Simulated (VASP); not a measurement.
# ZrC (r.b) (Fm-3m) in VASP: a series of runs

The runs below take ZrC (r.b) through single point, relaxation of cell and atoms, with r2SCAN+rVV10.

All numbers are computed with VASP 6.6.1; they aren't measurements. Logs are shortened: lines on timing, memory, paths and dates and some standing lists are left out, and cuts for length are marked.

## (1) The cell of the first run

The structure is cubic, space group Fm-3m (No. 225). The conventional cell has a = 4.703 Å, b = 4.703 Å, c = 4.703 Å, α = 90.00°, β = 90.00°, γ = 90.00°. Within 3.1 Å of Zr (site symmetry m-3m) lie 6 C at 2.35 Å. C (site symmetry m-3m) has 6 Zr at 2.35 Å within 3.1 Å.

## (2) Single point, r2SCAN+rVV10

Input file POSCAR:

```
ZrC
1.0
    0.0000000000      2.3516566508      2.3516566508
    2.3516566508      0.0000000000      2.3516566508
    2.3516566508      2.3516566508      0.0000000000
Zr C
1 1
Direct
    0.0000000000      0.0000000000      0.0000000000
    0.5000000000      0.5000000000      0.5000000000
```

Input file INCAR.step1:

```
SYSTEM = ZrC
  PREC = Accurate
  ENCUT = 520
  ISMEAR = 0
  SIGMA = 0.1
  LREAL = .FALSE.
  LASPH = .TRUE.
  NELM = 100
  NBANDS = 15
  GGA = PE
  ALGO = Normal
  EDIFF = 1E-4
  LWAVE = .TRUE.
  LCHARG = .FALSE.
```

Input file INCAR.step2:

```
SYSTEM = ZrC
  PREC = Accurate
  ENCUT = 520
  EDIFF = 1E-6
  ISMEAR = 0
  SIGMA = 0.1
  LREAL = .FALSE.
  LASPH = .TRUE.
  NELM = 100
  ALGO = Normal
  ISIF = 2
  LWAVE = .FALSE.
  LCHARG = .TRUE.
  METAGGA = R2SCAN
  LMIXTAU = .TRUE.
  LUSE_VDW = .TRUE.
  IVDW_NL = 2
  BPARAM = 11.95
  CPARAM = 0.0093
  LELF = .TRUE.
  LVHAR = .TRUE.
  NBANDS = 15
  ISTART = 1
```

Input file KPOINTS:

```
Automatic mesh
0
G
  16 16 16
  0 0 0
```

Potentials or basis: VASP PAW PBE potentials, release 64 (Zr_sv, C).

Launch:

```console
> cat potpaw_PBE.64/Zr_sv/POTCAR potpaw_PBE.64/C/POTCAR > POTCAR
> cp INCAR.step1 INCAR
> mpirun -np 1 vasp_std > vasp.out
> cp INCAR.step2 INCAR
> mpirun -np 1 vasp_std > vasp.out
```

OUTCAR:

```text
SYSTEM = ZrC
   PREC = Accurate
   ENCUT = 520
   EDIFF = 1E-6
   ISMEAR = 0
   LREAL = .FALSE.
   LASPH = .TRUE.
   NELM = 100
   ISIF = 2
   METAGGA = R2SCAN
   IVDW_NL = 2
   BPARAM = 11.95
   ISTART = 1

 ion  position               nearest neighbor table
   1  0.000  0.000  0.000-   2 2.35   2 2.35   2 2.35   2 2.35   2 2.35   2 2.35
   2  0.500  0.500  0.500-   1 2.35   1 2.35   1 2.35   1 2.35   1 2.35   1 2.35

  LATTYP: Found a face centered cubic cell.
 ALAT       =     4.7033133016

  Lattice vectors:

 A1 = (   0.0000000000,   2.3516566508,   2.3516566508)
 A2 = (   2.3516566508,   0.0000000000,   2.3516566508)
 A3 = (   2.3516566508,   2.3516566508,   0.0000000000)

Analysis of symmetry for initial positions (statically):
=====================================================================
 Subroutine PRICEL returns:
 Original cell was already a primitive cell.

 Routine SETGRP: Setting up the symmetry group for a
 face centered cubic supercell.

 Subroutine GETGRP returns: Found 48 space group operations
 (whereof 48 operations were pure point group operations)
 out of a pool of 48 trial point group operations.

The static configuration has the point symmetry O_h .

Analysis of symmetry for dynamics (positions and initial velocities):
=====================================================================
 Subroutine PRICEL returns:
 Original cell was already a primitive cell.

 Routine SETGRP: Setting up the symmetry group for a
 face centered cubic supercell.

 Subroutine GETGRP returns: Found 48 space group operations
 (whereof 48 operations were pure point group operations)
 out of a pool of 48 trial point group operations.

The dynamic configuration has the point symmetry O_h .

 Subroutine INISYM returns: Found 48 space group operations
 (whereof 48 operations are pure point group operations),
 and found     1 'primitive' translations

----------------------------------------------------------------------------------------

                                     Primitive cell

  volume of cell :      26.0107

  direct lattice vectors                    reciprocal lattice vectors
     0.000000000  2.351656651  2.351656651    -0.212616072  0.212616072  0.212616072
     2.351656651  0.000000000  2.351656651     0.212616072 -0.212616072  0.212616072
     2.351656651  2.351656651  0.000000000     0.212616072  0.212616072 -0.212616072

  length of vectors
     3.325744730  3.325744730  3.325744730     0.368261839  0.368261839  0.368261839

  position of ions in fractional coordinates (direct lattice)
     0.000000000  0.000000000  0.000000000
     0.500000000  0.500000000  0.500000000

  ion indices of the primitive-cell ions
   primitive index   ion index
                 1           1
                 2           2

----------------------------------------------------------------------------------------

 KPOINTS: Automatic mesh

Automatic generation of k-mesh.
 Grid dimensions read from file:
 generate k-points for:   16   16   16

 Generating k-lattice:

  Cartesian coordinates                     Fractional coordinates (reciprocal lattice)
    -0.013288505  0.013288505  0.013288505     0.062500000  0.000000000  0.000000000
     0.013288505 -0.013288505  0.013288505     0.000000000  0.062500000  0.000000000
     0.013288505  0.013288505 -0.013288505     0.000000000  0.000000000  0.062500000

  Length of vectors
     0.023016365  0.023016365  0.023016365

  Shift w.r.t. Gamma in fractional coordinates (k-lattice)
     0.000000000  0.000000000  0.000000000

 Subroutine IBZKPT returns following result:
 ===========================================

 Found    145 irreducible k-points:

 Following reciprocal coordinates:
            Coordinates               Weight
  0.000000  0.000000  0.000000      1.000000
  0.062500  0.000000  0.000000      8.000000
  0.125000  0.000000  0.000000      8.000000
  0.187500  0.000000  0.000000      8.000000
  0.250000  0.000000  0.000000      8.000000
  0.312500  0.000000  0.000000      8.000000
[... 16 lines left out ...]
 -0.125000  0.062500  0.000000     24.000000
 -0.062500  0.062500  0.000000     12.000000
 [... further k-points ...]
   k-points           NKPTS =    145   k-points in BZ     NKDIM =    145   number of bands    NBANDS=     15
   number of dos      NEDOS =    301   number of ions     NIONS =      2
   total plane-waves  NPLWV =  21952
   dimension x,y,z NGX =    28 NGY =   28 NGZ =   28
   dimension x,y,z NGXF=    56 NGYF=   56 NGZF=   56
   ions per type =               1   1
   NGX,Y,Z   is equivalent  to a cutoff of  14.00, 14.00, 14.00 a.u.
   NGXF,Y,Z  is equivalent  to a cutoff of  27.99, 27.99, 27.99 a.u.
 SYSTEM =  ZrC
   PREC   = accura    normal or accurate (medium, high low for compatibility)
   ISTART =      1    job   : 0-new  1-cont  2-samecut
   ICHARG =      0    charge: 1-file 2-atom 10-const
   ISPIN  =      1    spin polarized calculation?
   LNONCOLLINEAR =      F non collinear calculations
   LSORBIT =      F    spin-orbit coupling
   LASPH  =      T    aspherical Exc in radial PAW
   ENCUT  =  520.0 eV  38.22 Ry    6.18 a.u.   6.18  6.18  6.18*2*pi/ulx,y,z
   NELM   =    100;   NELMIN=  2; NELMDL=  0     # of ELM steps
   EDIFF  = 0.1E-05   stopping-criterion for ELM
   LREAL  =      F    real-space projection
   EDIFFG = 0.1E-04   stopping-criterion for IOM
   NSW    =      0    number of steps for IOM
   IBRION =     -1    ionic relax: 0-MD 1-quasi-New 2-CG
   NFREE  =      0    steps in history (QN), initial steepest desc. (CG)
   ISIF   =      2    stress and relaxation
   ISYM   =      2    0-nonsym 1-usesym 2-fastsym
   POTIM  = 0.5000    time-step for ionic-motion
   TEBEG  =    0.0;   TEEND  =   0.0 temperature during run
   PSTRESS=    0.0 pullay stress
   NELECT =      16.0000    total number of electrons
   NUPDOWN=      -1.0000    fix difference up-down
   EMIN   =  10.00;   EMAX   =-10.00  energy-range for DOS
   EFERMI =   0.00;   METHOD = LEGACY
   ISMEAR =     0;   SIGMA  =   0.10  broadening in eV -4-tet -1-fermi 0-gaus
   EFERMI_NEDOS =   21; number of points for ismear=-14 and -15
   IALGO  =     38    algorithm
   IMIX   =      4    mixing-type and parameters
     AMIX     =   0.40;   BMIX     =  1.00
     AMIX_MAG =   1.60;   BMIX_MAG =  1.00
  volume/ion in A,a.u.               =      13.01        87.76
  Fermi-wavevector in a.u.,A,eV,Ry     =   1.392294  2.631054 26.374652  1.938482
  Thomas-Fermi vector in A             =   2.516050
   LORBIT       =      0    0 simple, 1 ext, 2 COOP (PROOUT), +10 PAW based schemes
   METAGGA = R2SCAN    functional components
   LHFCALC =     F    Hartree Fock is set to
   AEXX    =    0.0000 exact exchange contribution
   IVDW_NL    =     2    kernel type
   BPARAM     =11.9500
   IVDW    =     0    specifies the selected vdW correction
   LEPSILON=     F    determine dielectric tensor
   LRPA    =     F    only Hartree local field effects (RPA)
 non-spin polarized calculation
 Gauss-broadening in eV      SIGMA  =   0.10
  energy-cutoff  :      520.00
  volume of cell :       26.01
 maximum number of plane-waves:       725
 NGX is ok and might be reduce to    28
   NGX = 13   NGY = 13   NGZ = 13

 number of electron      16.0000000 magnetization

 Free energy of the ion-electron system (eV)
  ---------------------------------------------------
  ext. energy  EPLUGINS =         0.00000000
  ---------------------------------------------------
  free energy    TOTEN  =       -34.48886311 eV

  energy without entropy =      -34.48710316  energy(sigma->0) =      -34.48798314

 E-fermi :   9.6192     XC(G=0): -12.9586

 val. band max:        9.5914219719   @ k =   0.3750   0.3125   0.0000
 cond. band min:       9.6204374986   @ k =   0.5000   0.5000   0.0000
 fundamental gap:      0.0290155268
 Fermi energy:         9.6192050685

 k-point     1 :       0.0000    0.0000    0.0000
  band No.  band energies     occupation
      1     -40.1865      2.00000
      2     -17.1922      2.00000
      3     -17.1922      2.00000
      4     -17.1922      2.00000
      5      -2.4201      2.00000
      6      10.5421      0.00000
      7      10.5421      0.00000
      8      10.5421      0.00000
      9      10.9263      0.00000
     10      10.9263      0.00000
     11      10.9263      0.00000
     12      12.5833      0.00000
     13      12.5833      0.00000
     14      17.5210      0.00000
     15      20.7070      0.00000

 k-point     2 :       0.0625    0.0000    0.0000
  band No.  band energies     occupation
      1     -40.1825      2.00000
      2     -17.2286      2.00000
      3     -17.1952      2.00000
      4     -17.1952      2.00000
      5      -2.3284      2.00000
      6       9.8431      0.00155
      7      10.0077      0.00000
      8      10.0077      0.00000
      9      11.1226      0.00000
     10      11.1226      0.00000
     11      11.4147      0.00000
     12      13.1141      0.00000
     13      13.1141      0.00000
     14      17.7256      0.00000
     15      20.9575      0.00000

 k-point     3 :       0.1250    0.0000    0.0000
  band No.  band energies     occupation
      1     -40.1711      2.00000
      2     -17.3310      2.00000
      3     -17.2036      2.00000
      4     -17.2036      2.00000
      5      -2.0628      2.00000
      6       8.8477      2.00000
      7       9.1889      2.00000
      8       9.1889      2.00000
      9      11.4265      0.00000
     10      11.4265      0.00000
     11      11.8672      0.00000
     12      14.1973      0.00000
     13      14.1973      0.00000
     14      18.2580      0.00000
     15      21.6436      0.00000
[... 343 lines left out ...]
 k-point    23 :      -0.1250    0.0625    0.0000
  band No.  band energies     occupation
      1     -40.1627      2.00000
      2     -17.3901      2.00000
      3     -17.2361      2.00000
      4     -17.1981      2.00000
      5      -1.8710      2.00000
      6       8.2711      2.00000
      7       8.6273      2.00000
      8       9.0154      2.00000
      9      11.3334      0.00000
     10      11.9541      0.00000
     11      12.2491      0.00000
     12      14.0246      0.00000
     13      15.3284      0.00000
     14      18.6539      0.00000
     15      22.1185      0.00000

 k-point    24 :      -0.0625    0.0625    0.0000
  band No.  band energies     occupation
      1     -40.1760      2.00000
      2     -17.2788      2.00000
      3     -17.2147      2.00000
      4     -17.1933      2.00000
      5      -2.1805      2.00000
      6       9.2003      2.00000
      7       9.3866      1.99899
      8       9.6273      0.90907
      9      11.0743      0.00000
     10      11.6820      0.00000
     11      11.7181      0.00000
     12      13.2358      0.00000
     13      14.1238      0.00000
     14      18.0544      0.00000
     15      21.3530      0.00000

 [... further k-points ...]
[... 5 lines left out ...]
  --------------------------------------------------------------------------------------
  -------------------------------------------------------------------------------------
  Total        0.0629855      0.0629855      0.0629855      0.0000000     -0.0000000     -0.0000000
  in kB        3.8797139      3.8797139      3.8797139      0.0000000     -0.0000000     -0.0000000
  external PRESSURE =       3.8797139 kB  Pullay stress =       0.0000000 kB

 VOLUME and BASIS-vectors are now :
 -----------------------------------------------------------------------------
  energy-cutoff  :      520.00
  volume of cell :       26.01
      direct lattice vectors                 reciprocal lattice vectors
     0.000000000  2.351656651  2.351656651    -0.212616072  0.212616072  0.212616072
     2.351656651  0.000000000  2.351656651     0.212616072 -0.212616072  0.212616072
     2.351656651  2.351656651  0.000000000     0.212616072  0.212616072 -0.212616072

 POSITION                                       TOTAL-FORCE (eV/Angst)
 -----------------------------------------------------------------------------------
      0.00000      0.00000      0.00000         0.000000      0.000000     -0.000000
      2.35166      2.35166      2.35166         0.000000     -0.000000      0.000000
 -----------------------------------------------------------------------------------
    total drift:                                0.000000      0.000000      0.000000

  FREE ENERGIE OF THE ION-ELECTRON SYSTEM (eV)
  ---------------------------------------------------
  free  energy   TOTEN  =       -34.4888631124 eV

  energy  without entropy=      -34.4871031629  energy(sigma->0) =      -34.48798314
```

Wall time 2.2 min (1 thread of Intel Xeon 6975P-C (Granite Rapids), shared host); peak memory 0.3 GiB.

Results:

| Item | Value |
| --- | --- |
| Free energy | -34.4889 eV |
| Pressure | 0.4 GPa |
| Band gap on the k mesh | zero (band 8 reaches 10.54 eV, above the bottom of band 9 at 9.21 eV) |

Levels at points of the mesh, in eV from the Fermi level:
| k point | band 5 | band 6 | band 7 | band 8 | band 9 | band 10 | band 11 | band 12 |
| --- | --- | --- | --- | --- | --- | --- | --- | --- |
| (0.00, 0.00, 0.00) | -12.04 | 0.92 | 0.92 | 0.92 | 1.31 | 1.31 | 1.31 | 2.96 |
| (0.50, 0.00, 0.00) | -8.93 | -5.48 | -3.10 | -3.10 | 4.81 | 4.81 | 5.71 | 6.94 |
| (0.50, 0.50, 0.00) | -10.90 | -2.22 | -1.64 | 0.00 | 0.00 | 4.62 | 5.98 | 5.98 |

Caveat: the PAW data sets were made with another functional, which shifts forces and pressure a little.

(Continued in part 2 of 2.)
